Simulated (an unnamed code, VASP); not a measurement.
# MgS in VASP and in the unnamed code

Contents of INCAR:

```
SYSTEM = MgS
PREC = Accurate
ENCUT = 600
EDIFF = 1E-6
ISMEAR = 0
SIGMA = 0.01
LREAL = .FALSE.
LASPH = .TRUE.
NELM = 120
ALGO = Normal
ISIF = 2
LWAVE = .FALSE.
LCHARG = .FALSE.
NBANDS = 11
GGA_COMPAT = .FALSE.
```

File KPOINTS:

```
Automatic mesh
0
G
  6 6 6
  0 0 0
```

The input POSCAR:

```
MgS
1.0
    0.0000000000      2.8248987398      2.7550644647
    2.8248987398      0.0000000000      2.7550644647
    2.8248987398      2.8248987398      0.0000000000
Mg S
1 1
Direct
    0.0000000000      0.0000000000      0.0000000000
    0.2500000000      0.2500000000      0.2500000000
```

Input for the unnamed code:

```yaml
crystal:
  lattice:
    - [0.0, 2.8248987351, 2.7550644785]
    - [2.8248987351, 0.0, 2.7550644785]
    - [2.8248987351, 2.8248987351, 0.0]
  atoms:
    - { symbol: Mg, position: [0.0, 0.0, 0.0] }
    - { symbol: S, position: [0.25, 0.25, 0.25] }
basis:
  ecutwfc: 420
kpoints:
  mp_grid: { grid: [6, 6, 6] }
  band_path:
    path:
      - [0.0, 0.0, 0.0]
      - [0.0, 0.0, 0.0]
      - [0.0, 0.0, 0.0]
      - [0.0, 0.0, 0.0]
      - [0.0, 0.0, 0.0]
      - [0.0, 0.0, 0.0]
      - [0.0, 0.0, 0.0]
      - [0.0, 0.0, 0.0]
      - [0.0, 0.0, 0.0]
      - [0.0, 0.0, 0.0]
      - [0.0, 0.0, 0.0]
      - [0.0, 0.0, 0.0]
      - [0.0, 0.0, 0.0]
      - [0.0, 0.0, 0.0]
      - [0.0, 0.0, 0.0]
      - [0.0, 0.0, 0.0]
      - [0.0, 0.0, 0.0]
      - [0.0, 0.0, 0.0]
      - [0.0, 0.0, 0.0]
      - [0.0, 0.0, 0.0]
      - [0.0, 0.0, 0.0]
      - [0.0, 0.0, 0.0]
      - [0.0, 0.0, 0.0]
      - [0.0, 0.0, 0.0]
      - [0.0, 0.0, 0.0]
      - [0.0, 0.0, 0.0]
      - [0.3, 0.3, 0.0]
      - [0.3166666667, 0.3166666667, 0.0]
      - [0.3333333333, 0.3333333333, 0.0]
      - [0.35, 0.35, 0.0]
      - [0.3666666667, 0.3666666667, 0.0]
      - [0.3833333333, 0.3833333333, 0.0]
      - [0.4, 0.4, 0.0]
      - [0.4166666667, 0.4166666667, 0.0]
      - [0.4333333333, 0.4333333333, 0.0]
      - [0.45, 0.45, 0.0]
      - [0.4666666667, 0.4666666667, 0.0]
      - [0.4833333333, 0.4833333333, 0.0]
      - [0.5, 0.5, 0.0]
      - [0.0, 0.3, 0.3]
      - [0.0, 0.3166666667, 0.3166666667]
      - [0.0, 0.3333333333, 0.3333333333]
      - [0.0, 0.35, 0.35]
      - [0.0, 0.3666666667, 0.3666666667]
      - [0.0, 0.3833333333, 0.3833333333]
      - [0.0, 0.4, 0.4]
      - [0.0, 0.4166666667, 0.4166666667]
      - [0.0, 0.4333333333, 0.4333333333]
      - [0.0, 0.45, 0.45]
      - [0.0, 0.4666666667, 0.4666666667]
      - [0.0, 0.4833333333, 0.4833333333]
      - [0.0, 0.5, 0.5]
      - [0.5, 0.5, 0.5]
      - [0.5, 0.5, 0.5]
      - [0.5, 0.5, 0.5]
      - [0.5, 0.5, 0.5]
      - [0.5, 0.5, 0.5]
      - [0.5, 0.5, 0.5]
      - [0.5, 0.5, 0.5]
      - [0.5, 0.5, 0.5]
      - [0.5, 0.5, 0.5]
      - [0.5, 0.5, 0.5]
      - [0.5, 0.5, 0.5]
      - [0.5, 0.5, 0.5]
      - [0.5, 0.5, 0.5]
      - [0.0, 0.0, 0.5]
      - [0.0, 0.0, 0.5]
      - [0.0, 0.0, 0.5]
      - [0.0, 0.0, 0.5]
      - [0.0, 0.0, 0.5]
      - [0.0, 0.0, 0.5]
      - [0.0, 0.0, 0.5]
      - [0.0, 0.0, 0.5]
      - [0.0, 0.0, 0.5]
      - [0.0, 0.0, 0.5]
      - [0.0, 0.0, 0.5]
      - [0.0, 0.0, 0.5]
      - [0.0, 0.0, 0.5]
    npoints: 1
hamiltonian:
  xc: lda
  pseudopotentials: { kind: paw, paw: { folder: soft_1 } }
scf:
  occupations: { method: fixed }
  n_extra_bands: 5
output:
  eigenvalues: true
```

Alike in both runs: task single point; functional LDA; k mesh 6 × 6 × 6; no spin polarisation.

```csv
,VASP,unnamed code
version,VASP 6.6.1,unnamed code
potentials or method,"VASP PAW LDA potentials, release 64 (Mg, S), cutoff 600 eV","scalar-relativistic, plane waves, PAW"
occupations,"gaussian, width 0.01 eV",fixed
valence electrons in the cell,8,16
```

```tsv
	VASP	unnamed code	unnamed code less VASP
gap on the k mesh at the Fermi level (eV)	3.31	3.30	-0.012
least direct gap on the mesh (eV)	3.31	3.30	-0.012
```

LDA's correlation is that of Perdew and Zunger in VASP and of Perdew and Wang (1992) in the unnamed code. VASP's potentials hold 8 valence electrons a cell and the unnamed code's 16, so a difference there can come from the potentials and not from the codes.

Cost of the runs:

|  | VASP | unnamed code |
| --- | --- | --- |
| wall time | not given | 1.2 s |
| run on | 1 core | 4 threads |
| processor | Intel Xeon 8259CL | Arm Neoverse V1 |
| launch command | `mpirun -np 1 vasp_std > vasp.out` | `dft run input.yaml --threads 4 --pin off --max-ram 10240MiB --backend cpu --events-out ev --progress --plain --runs-dir out` |

Each run was timed once on a shared host, so it is rough. A time includes anything else that the run computed. The unnamed code was a development build. These times show the scale of the cost.
